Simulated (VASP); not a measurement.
# Ir in VASP: notebook

Ir is run at these levels: PBEsol; tasks: single point.

All numbers are computed with VASP 6.6.1; they aren't measurements. Logs are shortened: lines on timing, memory, paths and dates and some standing lists are left out, and cuts for length are marked.

### 1 The cell of the first run

The cell holds a slab with vacuum, 3 atoms: a = 2.708 Å, b = 2.708 Å, c = 19.423 Å, α = 90.00°, β = 90.00°, γ = 120.00°.

### 2 Single point, PBEsol (atoms taken out)

INCAR reads:

```
SYSTEM = Ir
PREC = Accurate
ENCUT = 520
EDIFF = 1E-7
ISMEAR = 0
SIGMA = 0.1
LREAL = .False.
LASPH = .True.
NELM = 100
ALGO = Fast
ISIF = 2
LWAVE = .False.
LCHARG = .False.
LDIPOL = .True.
IDIPOL = 3
DIPOL = 0.5 0.5 0.500
GGA = PS
NBANDS = 20
```

KPOINTS reads:

```
Automatic mesh
0
Gamma
  15 15 1
  0 0 0
```

POSCAR reads:

```
Ir
1.0
    2.7083818992      0.0000000000      0.0000000000
   -1.3541909496      2.3455275278      0.0000000000
    0.0000000000      0.0000000000     19.4227691210
Ir
3
Direct
    0.6666666667      0.3333333333      0.3861447332
    0.3333333333      0.6666666667      0.5000000000
    0.0000000000      0.0000000000      0.6138552668
```

Potentials or basis: VASP PAW PBE potentials, release 64 (Ir).

On the command line:

```sh
cat potpaw_PBE.64/Ir/POTCAR > POTCAR
mpirun -np 1 vasp_std > vasp.out
```

OUTCAR:

```text
SYSTEM = Ir
   PREC = Accurate
   ENCUT = 520
   EDIFF = 1E-7
   ISMEAR = 0
   LREAL = .False.
   LASPH = .True.
   NELM = 100
   ISIF = 2
   GGA = PS

 ion  position               nearest neighbor table
   1  0.667  0.333  0.386-   2 2.71   2 2.71   2 2.71
   2  0.333  0.667  0.500-   1 2.71   3 2.71   1 2.71   3 2.71   3 2.71   1 2.71
   3  0.000  0.000  0.614-   2 2.71   2 2.71   2 2.71

  LATTYP: Found a hexagonal cell.
 ALAT       =     2.7083818992
 C/A-ratio  =     7.1713553863

  Lattice vectors:

 A1 = (   2.7083818992,   0.0000000000,   0.0000000000)
 A2 = (  -1.3541909496,   2.3455275278,   0.0000000000)
 A3 = (   0.0000000000,   0.0000000000,  19.4227691210)

Analysis of symmetry for initial positions (statically):
=====================================================================
 Subroutine PRICEL returns:
 Original cell was already a primitive cell.

 Routine SETGRP: Setting up the symmetry group for a
 hexagonal supercell.

 Subroutine GETGRP returns: Found 12 space group operations
 (whereof  6 operations were pure point group operations)
 out of a pool of 24 trial point group operations.

The static configuration has the point symmetry C_3v.
 The point group associated with its full space group is D_3d.

Analysis of symmetry for dynamics (positions and initial velocities):
=====================================================================
 Subroutine PRICEL returns:
 Original cell was already a primitive cell.

 Routine SETGRP: Setting up the symmetry group for a
 hexagonal supercell.

 Subroutine GETGRP returns: Found 12 space group operations
 (whereof  6 operations were pure point group operations)
 out of a pool of 24 trial point group operations.

The dynamic configuration has the point symmetry C_3v.
 The point group associated with its full space group is D_3d.

 Subroutine INISYM returns: Found 12 space group operations
 (whereof  6 operations are pure point group operations),
 and found     1 'primitive' translations

----------------------------------------------------------------------------------------

                                     Primitive cell

  volume of cell :     123.3848

  direct lattice vectors                    reciprocal lattice vectors
     2.708381899  0.000000000  0.000000000     0.369224148  0.213171661  0.000000000
    -1.354190950  2.345527528  0.000000000     0.000000000  0.426343323  0.000000000
     0.000000000  0.000000000 19.422769121     0.000000000  0.000000000  0.051485964

  length of vectors
     2.708381899  2.708381899 19.422769121     0.426343323  0.426343323  0.051485964

  position of ions in fractional coordinates (direct lattice)
     0.666666667  0.333333333  0.386144733
     0.333333333  0.666666667  0.500000000
     0.000000000  0.000000000  0.613855267

  ion indices of the primitive-cell ions
   primitive index   ion index
                 1           1
                 2           2
                 3           3

----------------------------------------------------------------------------------------

 KPOINTS: Automatic mesh

Automatic generation of k-mesh.
 Grid dimensions read from file:
 generate k-points for:   15   15    1

 Generating k-lattice:

  Cartesian coordinates                     Fractional coordinates (reciprocal lattice)
     0.024614943  0.014211444  0.000000000     0.066666667 -0.000000000  0.000000000
     0.000000000  0.028422888  0.000000000     0.000000000  0.066666667  0.000000000
     0.000000000  0.000000000  0.051485964     0.000000000  0.000000000  1.000000000

  Length of vectors
     0.028422888  0.028422888  0.051485964

  Shift w.r.t. Gamma in fractional coordinates (k-lattice)
     0.000000000  0.000000000  0.000000000

 Subroutine IBZKPT returns following result:
 ===========================================

 Found     27 irreducible k-points:

 Following reciprocal coordinates:
            Coordinates               Weight
  0.000000  0.000000  0.000000      1.000000
  0.066667  0.000000  0.000000      6.000000
  0.133333  0.000000  0.000000      6.000000
  0.200000  0.000000  0.000000      6.000000
  0.266667  0.000000  0.000000      6.000000
  0.333333  0.000000  0.000000      6.000000
[... 16 lines left out ...]
  0.333333  0.200000  0.000000     12.000000
  0.400000  0.200000  0.000000      6.000000
 [... further k-points ...]
   k-points           NKPTS =     27   k-points in BZ     NKDIM =     27   number of bands    NBANDS=     20
   number of dos      NEDOS =    301   number of ions     NIONS =      3
   total plane-waves  NPLWV =  57600
   dimension x,y,z NGX =    20 NGY =   20 NGZ =  144
   dimension x,y,z NGXF=    40 NGYF=   40 NGZF=  288
   ions per type =               3
   NGX,Y,Z   is equivalent  to a cutoff of  12.28, 12.28, 12.33 a.u.
   NGXF,Y,Z  is equivalent  to a cutoff of  24.55, 24.55, 24.65 a.u.
 SYSTEM =  Ir
   PREC   = accura    normal or accurate (medium, high low for compatibility)
   ISTART =      0    job   : 0-new  1-cont  2-samecut
   ICHARG =      2    charge: 1-file 2-atom 10-const
   ISPIN  =      1    spin polarized calculation?
   LNONCOLLINEAR =      F non collinear calculations
   LSORBIT =      F    spin-orbit coupling
   LASPH  =      T    aspherical Exc in radial PAW
   ENCUT  =  520.0 eV  38.22 Ry    6.18 a.u.   5.04  5.04 36.11*2*pi/ulx,y,z
   NELM   =    100;   NELMIN=  2; NELMDL= -5     # of ELM steps
   EDIFF  = 0.1E-06   stopping-criterion for ELM
   LREAL  =      F    real-space projection
   EDIFFG = 0.1E-05   stopping-criterion for IOM
   NSW    =      0    number of steps for IOM
   IBRION =     -1    ionic relax: 0-MD 1-quasi-New 2-CG
   NFREE  =      0    steps in history (QN), initial steepest desc. (CG)
   ISIF   =      2    stress and relaxation
   ISYM   =      2    0-nonsym 1-usesym 2-fastsym
   POTIM  = 0.5000    time-step for ionic-motion
   TEBEG  =    0.0;   TEEND  =   0.0 temperature during run
   PSTRESS=    0.0 pullay stress
   NELECT =      27.0000    total number of electrons
   NUPDOWN=      -1.0000    fix difference up-down
   EMIN   =  10.00;   EMAX   =-10.00  energy-range for DOS
   EFERMI =   0.00;   METHOD = LEGACY
   ISMEAR =     0;   SIGMA  =   0.10  broadening in eV -4-tet -1-fermi 0-gaus
   EFERMI_NEDOS =   21; number of points for ismear=-14 and -15
   IALGO  =     68    algorithm
   IMIX   =      4    mixing-type and parameters
     AMIX     =   0.40;   BMIX     =  1.00
     AMIX_MAG =   1.60;   BMIX_MAG =  1.00
  volume/ion in A,a.u.               =      41.13       277.55
  Fermi-wavevector in a.u.,A,eV,Ry     =   0.986527  1.864265 13.241668  0.973235
  Thomas-Fermi vector in A             =   2.117914
   LORBIT       =      0    0 simple, 1 ext, 2 COOP (PROOUT), +10 PAW based schemes
   GGA     = PS    functional components
   LHFCALC =     F    Hartree Fock is set to
   AEXX    =    0.0000 exact exchange contribution
   IVDW    =     0    specifies the selected vdW correction
   LEPSILON=     F    determine dielectric tensor
   LRPA    =     F    only Hartree local field effects (RPA)
 non-spin polarized calculation
 RMM-DIIS sequential band-by-band and
 Gauss-broadening in eV      SIGMA  =   0.10
  energy-cutoff  :      520.00
  volume of cell :      123.38
 maximum number of plane-waves:      3353
   NGX = 11   NGY = 11   NGZ = 73

 number of electron      27.0000000 magnetization

 dipolmoment           0.000000      0.000000     -0.000000 electrons x Angstroem

 Free energy of the ion-electron system (eV)
  ---------------------------------------------------
  ext. energy  EPLUGINS =         0.00000000
  ---------------------------------------------------
  free energy    TOTEN  =       -27.28455075 eV

  energy without entropy =      -27.26213395  energy(sigma->0) =      -27.27334235

 E-fermi :  -0.1238     XC(G=0):  -5.8354

 val. band max:       -0.1310356609   @ k =   0.3333   0.0000   0.0000
 cond. band min:      -0.1231167124   @ k =   0.2667   0.0667   0.0000
 fundamental gap:      0.0079189485
 Fermi energy:        -0.1238146931

 k-point     1 :       0.0000    0.0000    0.0000
  band No.  band energies     occupation
      1     -10.3624      2.00000
      2      -8.3248      2.00000
      3      -7.9499      2.00000
      4      -4.0366      2.00000
      5      -3.8957      2.00000
      6      -3.8957      2.00000
[... 12 lines left out ...]
     19       0.5649      0.00000
     20       5.0627      0.00000

 k-point     2 :       0.0667    0.0000    0.0000
  band No.  band energies     occupation
      1     -10.1886      2.00000
      2      -8.1478      2.00000
      3      -7.7768      2.00000
      4      -4.1506      2.00000
      5      -4.0330      2.00000
      6      -3.8341      2.00000
[... 12 lines left out ...]
     19       1.5157      0.00000
     20       5.1797      0.00000

 k-point     3 :       0.1333    0.0000    0.0000
  band No.  band energies     occupation
      1      -9.6944      2.00000
      2      -7.6626      2.00000
      3      -7.2993      2.00000
      4      -4.6088      2.00000
      5      -4.2455      2.00000
      6      -4.0157      2.00000
[... 12 lines left out ...]
     19       2.7246      0.00000
     20       5.5248      0.00000

 k-point     4 :       0.2000    0.0000    0.0000
  band No.  band energies     occupation
      1      -8.9737      2.00000
      2      -7.0726      2.00000
      3      -6.6838      2.00000
      4      -5.0656      2.00000
      5      -4.7005      2.00000
      6      -3.9901      2.00000
[... 12 lines left out ...]
     19       3.9218      0.00000
     20       6.0813      0.00000

 k-point     5 :       0.2667    0.0000    0.0000
  band No.  band energies     occupation
      1      -8.2251      2.00000
      2      -6.8043      2.00000
      3      -6.3499      2.00000
      4      -5.4863      2.00000
      5      -4.7982      2.00000
      6      -3.9896      2.00000
[... 12 lines left out ...]
     19       5.0587      0.00000
     20       6.8278      0.00000

 k-point     6 :       0.3333    0.0000    0.0000
  band No.  band energies     occupation
      1      -7.7337      2.00000
      2      -6.9248      2.00000
      3      -6.4679      2.00000
      4      -5.9059      2.00000
      5      -4.6455      2.00000
      6      -4.0082      2.00000
[... 12 lines left out ...]
     19       6.1211      0.00000
     20       7.7556      0.00000

 k-point     7 :       0.4000    0.0000    0.0000
  band No.  band energies     occupation
      1      -7.6007      2.00000
      2      -7.1303      2.00000
      3      -6.6329      2.00000
      4      -6.2253      2.00000
      5      -4.7402      2.00000
      6      -4.0787      2.00000
[... 12 lines left out ...]
     19       6.9649      0.00000
     20       8.7612      0.00000
[... 277 lines left out ...]
 k-point    20 :       0.4000    0.1333    0.0000
  band No.  band energies     occupation
      1      -7.0834      2.00000
      2      -6.9000      2.00000
      3      -6.4146      2.00000
      4      -5.8051      2.00000
      5      -4.8676      2.00000
      6      -3.9819      2.00000
[... 12 lines left out ...]
     19       6.7760      0.00000
     20       7.0793      0.00000

 k-point    21 :       0.2000    0.2000    0.0000
  band No.  band energies     occupation
      1      -7.0965      2.00000
      2      -6.3866      2.00000
      3      -5.7256      2.00000
      4      -5.4368      2.00000
      5      -4.5626      2.00000
      6      -4.4875      2.00000
[... 12 lines left out ...]
     19       6.7153      0.00000
     20       8.0000      0.00000

 k-point    22 :       0.2667    0.2000    0.0000
  band No.  band energies     occupation
      1      -6.6517      2.00000
      2      -6.4760      2.00000
      3      -5.9172      2.00000
      4      -5.2136      2.00000
      5      -4.7050      2.00000
      6      -4.6419      2.00000
[... 12 lines left out ...]
     19       7.8077      0.00000
     20       8.6864      0.00000

 k-point    23 :       0.3333    0.2000    0.0000
  band No.  band energies     occupation
      1      -6.5840      2.00000
      2      -6.5098      2.00000
      3      -6.0246      2.00000
      4      -5.2687      2.00000
      5      -4.8554      2.00000
      6      -4.4253      2.00000
[... 12 lines left out ...]
     19       6.8736      0.00000
     20       7.8067      0.00000

 k-point    24 :       0.4000    0.2000    0.0000
  band No.  band energies     occupation
      1      -6.6215      2.00000
      2      -6.5007      2.00000
      3      -6.0472      2.00000
      4      -5.3301      2.00000
      5      -4.9110      2.00000
      6      -4.2816      2.00000
[... 12 lines left out ...]
     19       6.7044      0.00000
     20       7.2548      0.00000

 [... further k-points ...]

------------------------ aborting loop because EDIFF is reached ----------------------------------------

 vacuum level on the upper side and lower side of the slab       (xc-potential included)        -0.091        -0.091

  FORCE on cell =-STRESS in cart. coord.  units (eV):
  Direction    XX          YY          ZZ          XY          YZ          ZX
  --------------------------------------------------------------------------------------
  -------------------------------------------------------------------------------------
  Total       -4.4290659     -4.4290659     -3.0350172      0.0000000     -0.0000000      0.0000000
  in kB      -57.5123534    -57.5123534    -39.4103370      0.0000000     -0.0000000      0.0000000
  external PRESSURE =     -51.4783479 kB  Pullay stress =       0.0000000 kB

 VOLUME and BASIS-vectors are now :
 -----------------------------------------------------------------------------
  energy-cutoff  :      520.00
  volume of cell :      123.38
      direct lattice vectors                 reciprocal lattice vectors
     2.708381899  0.000000000  0.000000000     0.369224148  0.213171661  0.000000000
    -1.354190950  2.345527528  0.000000000     0.000000000  0.426343323  0.000000000
     0.000000000  0.000000000 19.422769121     0.000000000  0.000000000  0.051485964

 POSITION                                       TOTAL-FORCE (eV/Angst)
 -----------------------------------------------------------------------------------
      1.35419      0.78184      7.50000        -0.000000      0.000000      0.681662
     -0.00000      1.56369      9.71138        -0.000000     -0.000000      0.000000
      0.00000      0.00000     11.92277         0.000000     -0.000000     -0.681662
 -----------------------------------------------------------------------------------
    total drift:                               -0.000000      0.000000     -0.000052

  FREE ENERGIE OF THE ION-ELECTRON SYSTEM (eV)
  ---------------------------------------------------
  free  energy   TOTEN  =       -27.2845507483 eV

  energy  without entropy=      -27.2621339458  energy(sigma->0) =      -27.27334235

 vacuum level on the upper side and lower side of the slab         5.325         5.325
```

Run time: 97 s. Hardware: 1 thread of Intel Xeon Platinum 8259CL at 2.50GHz (Skylake/Cascade Lake), shared host; peak memory 0.25 GiB.

Results:

```
Free energy            : -27.2846 eV
Largest force          : 0.682 eV/Å
Band gap on the k mesh : zero (an odd number of electrons rules out a gap without spin polarisation)
```

Forces in eV/Å, atoms in the order of the input:
```
Ir   0.000  0.000  0.682
Ir   0.000  0.000  0.000
Ir   0.000  0.000 -0.682
```

Caveat: the cell differs from its parent crystal (atoms taken out); the PAW data sets were made with another functional, which shifts forces and pressure a little; spin-orbit coupling is left out, which moves the levels of the heavy elements.

(Part 1 of 3 ends here.)
